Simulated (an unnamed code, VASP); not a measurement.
Ge: VASP beside the unnamed code

Contents of POSCAR:

```
Ge
1.0
    3.9347849441      0.0000000000      0.0000000000
   -1.9673924721      3.4076237200      0.0000000000
    0.0000000000      0.0000000000      6.6242689354
Ge
4
Direct
    0.3333333333      0.6666666667      0.0011500970
    0.6666666667      0.3333333333      0.5011500970
    0.3333333333      0.6666666667      0.3728499030
    0.6666666667      0.3333333333      0.8728499030
```

The input INCAR.step1:

```
SYSTEM = Ge
ALGO     = Normal         ! electronic algorithm
EDIFF    = 1E-5           ! SCF threshold, eV
ENCUT    = 550            ! plane-wave cutoff, eV
GGA      = PE             ! functional
GGA_COMPAT= .False.      
ISMEAR   = 0              ! smearing method
LASPH    = .True.         ! aspherical terms in the spheres
LCHARG   = .False.        ! write CHGCAR
LREAL    = .False.        ! projectors in reciprocal space
LWAVE    = .True.         ! write WAVECAR
NBANDS   = 36             ! bands
NELM     = 120            ! most SCF steps
PREC     = Accurate       ! precision mode
SIGMA    = 0.01           ! smearing width, eV
```

INCAR.step2

```
SYSTEM = Ge
ALGO     = Normal         ! electronic algorithm
EDIFF    = 1E-6           ! SCF threshold, eV
ENCUT    = 550            ! plane-wave cutoff, eV
GGA_COMPAT= .False.      
ISIF     = 2              ! what is computed and relaxed
ISMEAR   = 0              ! smearing method
ISTART   = 1            
LASPH    = .True.         ! aspherical terms in the spheres
LCHARG   = .True.         ! write CHGCAR
LELF     = .True.         ! ELF
LMIXTAU  = .True.       
LREAL    = .False.        ! projectors in reciprocal space
LVHAR    = .True.       
LWAVE    = .False.        ! write WAVECAR
METAGGA  = R2SCAN         ! meta-GGA
NBANDS   = 36             ! bands
NELM     = 120            ! most SCF steps
PREC     = Accurate       ! precision mode
SIGMA    = 0.01           ! smearing width, eV
```

Contents of KPOINTS:

```
k-points
0
Gamma
  9 9 6
  0 0 0
```

Input for the unnamed code:

```yaml
crystal:
  lattice:
    - [3.9347849441, 0.0, 0.0]
    - [-1.9673924721, 3.40762372, 0.0]
    - [0.0, 0.0, 6.6242689354]
  atoms:
    - { symbol: Ge, position: [0.3333333333, 0.6666666667, 0.001150097] }
    - { symbol: Ge, position: [0.6666666667, 0.3333333333, 0.501150097] }
    - { symbol: Ge, position: [0.3333333333, 0.6666666667, 0.372849903] }
    - { symbol: Ge, position: [0.6666666667, 0.3333333333, 0.872849903] }
basis:
  ecutwfc: 500
kpoints:
  mp_grid: { grid: [9, 9, 6] }
  band_path:
    path:
      - [0.0, 0.0, 0.0]
      - [0.0, 0.0, 0.0]
      - [0.0, 0.0, 0.0]
      - [0.0, 0.0, 0.0]
      - [0.0, 0.0, 0.0]
      - [0.0, 0.0, 0.0]
      - [0.0, 0.0, 0.0]
      - [0.0, 0.0, 0.0]
      - [0.0, 0.0, 0.0]
      - [0.0, 0.0, 0.0]
      - [0.0, 0.0, 0.0]
      - [0.0, 0.0, 0.0]
      - [0.0, 0.0, 0.0]
      - [0.0, 0.0, 0.0]
      - [0.0, 0.0, 0.0]
      - [0.0, 0.0, 0.0]
      - [0.0, 0.0, 0.0]
      - [0.0, 0.0, 0.0]
      - [0.0, 0.0, 0.0]
      - [0.0, 0.0, 0.0]
      - [0.0, 0.0, 0.0]
      - [0.0, 0.0, 0.0]
      - [0.0, 0.0, 0.0]
      - [0.0, 0.0, 0.0]
      - [0.0, 0.0, 0.0]
      - [0.0, 0.0, 0.0]
      - [0.3, 0.0, 0.0]
      - [0.3166666667, 0.0, 0.0]
      - [0.3333333333, 0.0, 0.0]
      - [0.35, 0.0, 0.0]
      - [0.3666666667, 0.0, 0.0]
      - [0.3833333333, 0.0, 0.0]
      - [0.4, 0.0, 0.0]
      - [0.4166666667, 0.0, 0.0]
      - [0.4333333333, 0.0, 0.0]
      - [0.45, 0.0, 0.0]
      - [0.4666666667, 0.0, 0.0]
      - [0.4833333333, 0.0, 0.0]
      - [0.5, 0.0, 0.0]
      - [0.5, 0.0, 0.0]
      - [0.5, 0.0, 0.0416666667]
      - [0.5, 0.0, 0.0833333333]
      - [0.5, 0.0, 0.125]
      - [0.5, 0.0, 0.1666666667]
      - [0.5, 0.0, 0.2083333333]
      - [0.5, 0.0, 0.25]
      - [0.5, 0.0, 0.2916666667]
      - [0.5, 0.0, 0.3333333333]
      - [0.5, 0.0, 0.375]
      - [0.5, 0.0, 0.4166666667]
      - [0.5, 0.0, 0.4583333333]
      - [0.5, 0.0, 0.5]
      - [0.3333333333, 0.3333333333, 0.0]
      - [0.3333333333, 0.3333333333, 0.0]
      - [0.3333333333, 0.3333333333, 0.0]
      - [0.3333333333, 0.3333333333, 0.0]
      - [0.3333333333, 0.3333333333, 0.0]
      - [0.3333333333, 0.3333333333, 0.0]
      - [0.3333333333, 0.3333333333, 0.0]
      - [0.3333333333, 0.3333333333, 0.0]
      - [0.3333333333, 0.3333333333, 0.0]
      - [0.3333333333, 0.3333333333, 0.0]
      - [0.3333333333, 0.3333333333, 0.0]
      - [0.3333333333, 0.3333333333, 0.0]
      - [0.3333333333, 0.3333333333, 0.0]
      - [0.0, 0.0, 0.5]
      - [0.0, 0.0, 0.5]
      - [0.0, 0.0, 0.5]
      - [0.0, 0.0, 0.5]
      - [0.0, 0.0, 0.5]
      - [0.0, 0.0, 0.5]
      - [0.0, 0.0, 0.5]
      - [0.0, 0.0, 0.5]
      - [0.0, 0.0, 0.5]
      - [0.0, 0.0, 0.5]
      - [0.0, 0.0, 0.5]
      - [0.0, 0.0, 0.5]
      - [0.0, 0.0, 0.5]
    npoints: 1
hamiltonian:
  xc: r2scan
  pseudopotentials: { kind: paw, paw: { folder: soft_1 } }
scf:
  occupations: { method: fixed }
  n_extra_bands: 6
output:
  eigenvalues: true
```

Alike in both runs: task single point; functional r2SCAN; k mesh 9 × 9 × 6; no spin polarisation.

|  | VASP | unnamed code |
| --- | --- | --- |
| version | VASP 6.6.1 | unnamed code |
| potentials or method | VASP PAW PBE potentials, release 64 (Ge_d) | scalar-relativistic, plane waves, PAW |
| plane-wave cutoff (eV) | 550 | 500 |
| occupations | gaussian, width 0.01 eV | fixed |
| valence electrons in the cell | 56 | 56 |

|  | VASP | unnamed code | unnamed code less VASP |
| --- | --- | --- | --- |
| gap on the k mesh at the Fermi level (eV) | 0.32 | 0.33 | +0.018 |
| least direct gap on the mesh (eV) | 0.34 | 0.36 | +0.023 |

VASP's potentials were made for PBE, not for r2SCAN.

Time and hardware:

|  | VASP | unnamed code |
| --- | --- | --- |
| wall time | not given | 6.8 s |
| run on | 1 core | 4 threads |
| processor | virtual AMD Turin | Arm Neoverse V2 |
| launch command | `mpirun -np 1 vasp_std > vasp.out` | `dft run input.yaml --threads 4 --pin off --max-ram 10240MiB --backend cpu --events-out ev --progress --plain --runs-dir out` |

Each run was timed once on a shared host, so it is rough. A time includes anything else that the run computed. The unnamed code was a development build.
